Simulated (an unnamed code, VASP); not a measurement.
Two plane-wave programs on GaN

```
Ga N
1.0
     3.18000    0.00000    0.00000
    -1.59000    2.75396    0.00000
     0.00000    0.00000    5.16600
Ga N
2 2
Direct
  0.66667 0.33333 0.50000
  0.33333 0.66667 0.00000
  0.66667 0.33333 0.87500
  0.33333 0.66667 0.37500
```

Alike in both runs: functional r2SCANh; k mesh 5 × 5 × 3; occupations fermi-dirac, width 0.05 eV; no spin polarisation.

```csv
,VASP,unnamed code
version,VASP 6.6.1,unnamed code
potentials or method,"VASP PAW PBE potentials, release 64 (Ga_d, N_h)",unnamed-code PAW
plane-wave cutoff (eV),1080,500
valence electrons in the cell,36,36
task,single point,band structure
```

VASP gave:

- gap on the k mesh at the Fermi level (eV): 3.12
- least direct gap on the mesh (eV): 3.12
- rms of the force components (eV/Å): 0.086

Q: Which values does the unnamed code return?

A: gap on the k mesh at the Fermi level (eV): 3.11; least direct gap on the mesh (eV): 3.11; rms of the force components (eV/Å): 0.086.

VASP's potentials were made for PBE, not for r2SCANh. Atom by atom the forces differ by 0.001 eV/Å (rms over components).

The k mesh is coarse, so the values compare programs but aren't converged.

Run times:

|  | VASP | unnamed code |
| --- | --- | --- |
| wall time | not given | 7.2 min |
| run on | 1 core | 2 threads |
| processor | Intel Xeon Platinum 8488C (Sapphire Rapids) | Intel Xeon at 2.5 GHz (Skylake/Cascade Lake) |
| launch command | `mpirun -np 1 vasp_std > vasp.out` | `dft run input.yaml --threads 2 --pin off --max-ram 5632MiB --backend cpu --events-out ev --progress --plain --runs-dir out` |

Each run was timed once on a shared host, so it is rough. A time includes anything else that the run computed. The unnamed code was a development build.
